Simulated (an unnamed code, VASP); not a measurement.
AlP in VASP and in the unnamed code

Contents of INCAR:

```
  ALGO = Normal
  EDIFF = 1E-6
  ENCUT = 500
  GGA = CA
  GGA_COMPAT = False
  ISIF = 2
  ISMEAR = 0
  LASPH = True
  LCHARG = True
  LELF = True
  LREAL = False
  LVHAR = True
  LWAVE = False
  NBANDS = 11
  NELM = 120
  PREC = Accurate
  SIGMA = 0.01
```

File KPOINTS:

```
k-points
0
Gamma
  8 8 8
```

Contents of POSCAR:

```
AlP
1.0
    0.0000000000      2.7169259382      2.7169259382
    2.7169259382      0.0000000000      2.7169259382
    2.7169259382      2.7169259382      0.0000000000
Al P
1 1
Direct
   -0.0018403152     -0.0018403152     -0.0018403152
    0.7500000000      0.7500000000      0.7500000000
```

Input for the unnamed code:

```yaml
crystal:
  lattice:
    - [0.0, 2.71692593824, 2.71692593824]
    - [2.71692593824, 0.0, 2.71692593824]
    - [2.71692593824, 2.71692593824, 0.0]
  atoms:
    - { symbol: Al, position: [-0.001840315163, -0.001840315163, -0.001840315163] }
    - { symbol: P, position: [0.75, 0.75, 0.75] }
kpoints:
  mp_grid: { grid: [8, 8, 8] }
scf:
  occupations: { method: fixed }
  convergence: { dr2_threshold: 1.0e-10 }
hamiltonian:
  xc: lda
  pseudopotentials: { kind: paw }
output:
  forces: true
  stress: true
  eigenstates:
    kpoints:
      - [0.0, 0.0, 0.0]
      - [0.0, -0.5, -0.5]
      - [-0.5, 0.0, -0.5]
      - [-0.5, -0.5, 0.0]
      - [0.0, 0.5, 0.0]
      - [0.5, 0.0, 0.0]
      - [0.0, 0.0, 0.5]
      - [0.5, 0.5, 0.5]
  eigenvalues: true
```

Change from the starting cell: atom 1 moved by [-0.01, -0.01, -0.01] A, PAW files.

Alike in both runs: task single point; functional LDA; k mesh 8 × 8 × 8; no spin polarisation.

|  | VASP | unnamed code |
| --- | --- | --- |
| version | VASP 6.6.1 | unnamed code |
| potentials or method | VASP PAW LDA potentials, release 64 (Al, P) | PAW with the unnamed code's default frozen-core files, scalar-relativistic |
| plane-wave cutoff (eV) | 500 | 420 |
| occupations | gaussian, width 0.01 eV | fixed |
| valence electrons in the cell | 8 | 8 |

The unnamed code gave:

| Quantity | Value |
| --- | --- |
| gap on the k mesh at the Fermi level (eV) | 1.39 |
| pressure (GPa) | 0.0 |
| traceless stress, the component that is largest in VASP (GPa) | 0.35 |
| rms of the force components (eV/Å) | 0.106 |

**Question.** Which values does VASP return?

**Answer.** gap on the k mesh at the Fermi level (eV): 1.39; pressure (GPa): 0.1; traceless stress, the component that is largest in VASP (GPa): 0.36; rms of the force components (eV/Å): 0.106.

LDA's correlation is that of Perdew and Zunger in VASP and of Perdew and Wang (1992) in the unnamed code. Atom by atom the forces differ by 0.000 eV/Å (rms over components).

Time and hardware:

|  | VASP | unnamed code |
| --- | --- | --- |
| wall time | not given | 2.8 s |
| run on | 1 core | 1 thread |
| processor | Intel Xeon 8259CL | Arm Neoverse V2 |
| launch command | `mpirun -np 1 vasp_std > vasp.out` | `dft run input.yaml --threads 1 --pin off --max-ram 3072MiB --backend cpu --events-out ev --progress --plain --runs-dir out` |

Each time is that of a single run on a host shared with other jobs, which can slow it. A time includes anything else that the run computed. The unnamed code was a development build. These times show the scale of the cost.
